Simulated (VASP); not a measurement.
Input of a VASP 6.6.1 run:

Contents of INCAR:

```
PREC     = Accurate       # precision mode
ENCUT    = 520            # plane-wave cutoff, eV
EDIFF    = 1E-6           # SCF threshold, eV
ISMEAR   = 0              # smearing method
SIGMA    = 0.15           # smearing width, eV
LREAL    = False          # projectors in reciprocal space
LASPH    = True           # aspherical terms in the spheres
NELM     = 100            # most SCF steps
ALGO     = Fast           # electronic algorithm
ISIF     = 2              # what is computed and relaxed
LWAVE    = False          # write WAVECAR
LCHARG   = True           # write CHGCAR
GGA      = PS             # functional
LELF     = True           # ELF
LVHAR    = True         
NBANDS   = 12             # bands
```

KPOINTS

```
regular mesh
0
Gamma
  8 8 6
```

The input POSCAR:

```
Mg
1.0
   -1.5408683213      2.6688622201     -3.0360888843
    1.5408683213     -2.6688622201     -3.0360888843
   -4.6226049636     -2.6688622202      0.0000000000
Mg
4
Direct
    0.2500000000      0.7500000000      0.5000000000
    0.7500000000      0.2500000000      0.5000000000
    0.5000000000      0.5000000000      0.0000000000
    0.0000000000      0.0000000000      0.0000000000
```

Potentials or basis: VASP PAW PBE potentials, release 64 (Mg).

Command:

```console
$ cat potpaw_PBE.64/Mg/POTCAR > POTCAR
$ mpirun -np 1 vasp_std > vasp.out
```

Q: Predict the pressure.

A: 0.0 GPa.

Q: Estimate the band gap on the k mesh.

A: Zero (bands 4 and 5 overlap by 2.75 eV).

Stress tensor (GPa, compression positive):
```
-0.33 -0.36  0.00
-0.36  0.08  0.00
 0.00  0.00  0.38
```

Caveat: the PAW data sets were made with another functional, which shifts forces and pressure a little.

A run of the PBEsol single point behind this (4 atoms in its input) took 58 s (wall time) on one MPI rank of AMD EPYC 7R13 (Zen 3). The host was shared, so the time is rough.
